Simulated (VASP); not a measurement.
A run of VASP 6.6.1 is set up as follows.

File POSCAR:

```
CdS
1.0
    4.2611695877      0.0000000000      0.0000000000
   -2.1305847939      3.6902811128      0.0000000000
    0.0000000000      0.0000000000      5.8041729400
Cd S
1 1
Direct
    0.0000000000      0.0000000000      0.4426919200
    0.6666666667      0.3333333333      0.4343080800
```

File INCAR.step1:

```
SYSTEM = CdS
ALGO = Normal
EDIFF = 1E-5
ENCUT = 600
GGA = PE
ISMEAR = -1
LASPH = .TRUE.
LCHARG = .FALSE.
LREAL = .FALSE.
LWAVE = .TRUE.
NBANDS = 16
NELM = 60
PREC = Accurate
SIGMA = 0.05
```

INCAR.step2

```
SYSTEM = CdS
ALGO = Normal
EDIFF = 1E-7
EDIFFG = -0.01
ENCUT = 600
GGA = PE
HFSCREEN = 0.2079
IBRION = 2
ISIF = 3
ISMEAR = -1
ISTART = 1
LASPH = .TRUE.
LCHARG = .FALSE.
LHFCALC = .TRUE.
LREAL = .FALSE.
LWAVE = .FALSE.
NELM = 60
NSW = 60
PREC = Accurate
PRECFOCK = Normal
SIGMA = 0.05
```

File KPOINTS:

```
k-points
0
G
  4 4 3
  0 0 0
```

Potentials or basis: VASP PAW PBE potentials, release 64 (Cd, S).

Run with:

```console
$ cat potpaw_PBE.64/Cd/POTCAR potpaw_PBE.64/S/POTCAR > POTCAR
$ cp INCAR.step1 INCAR
$ mpirun -np 1 vasp_std > vasp.out
$ cp INCAR.step2 INCAR
$ mpirun -np 1 vasp_std > vasp.out
```

(1) Predict the space group after relaxing (to 0.1 Å).

(2) Estimate the band gap on the k mesh.

(3) What does it give for the relaxed cell?

## Answers

(1) P-6m2 (No. 187).

(2) 2.54 eV.

(3) a = 4.234 Å, b = 4.234 Å, c = 5.804 Å, α = 90.00°, β = 90.00°, γ = 120.00°.

Caveat: the k points lie up to 0.43 Å⁻¹ apart in the final cell; the relaxation moved the vacuum too, so the length across it says nothing of the material.

The HSE06 cell relaxation behind this (2 atoms in its input) took 77 min of wall time on one MPI rank of Intel Xeon 8259CL. The host was shared with other jobs.
